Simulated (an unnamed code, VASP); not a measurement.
# One calculation of TiTe2, two programs

```
CELL_PARAMETERS angstrom
3.76738 0.00000 0.00000
-1.88369 3.26265 0.00000
0.00000 0.00000 31.57399
ATOMIC_POSITIONS crystal
Ti 0.33333 0.66667 0.28504
Te 0.66667 0.33333 0.34085
Te 0.66667 0.33333 0.22924
```

Alike in both runs: task single point; functional PBE; k mesh 12 × 12 × 1; occupations fermi-dirac, width 0.02 eV; non-collinear spin, spin-orbit coupling.

|  | VASP | unnamed code |
| --- | --- | --- |
| version | VASP 6.6.1 | unnamed code |
| potentials or method | VASP PAW PBE potentials, release 64 (Ti_sv, Te) | plane waves, PAW |
| plane-wave cutoff (eV) | 520 | 420 |
| valence electrons in the cell | 24 | 44 |

|  | VASP | unnamed code | unnamed code less VASP |
| --- | --- | --- | --- |
| rms of the force components (eV/Å) | 0.103 | 0.093 | -0.0096 |

Atom by atom the forces differ by 0.010 eV/Å (rms over components). The functional is the same, so the differences come from potentials, cutoffs and numerics. VASP's potentials hold 24 valence electrons a cell and the unnamed code's 44, so a difference there can come from the potentials and not from the codes.

Run times:

- unnamed code: 4.5 s of wall time on 1 NVIDIA H100 GPU, with 2 threads of an AMD EPYC 7R13 (Zen 3).

Each run was timed once on a host shared with other jobs, which can slow it. A time includes anything else that the run computed. The unnamed code was a development build.
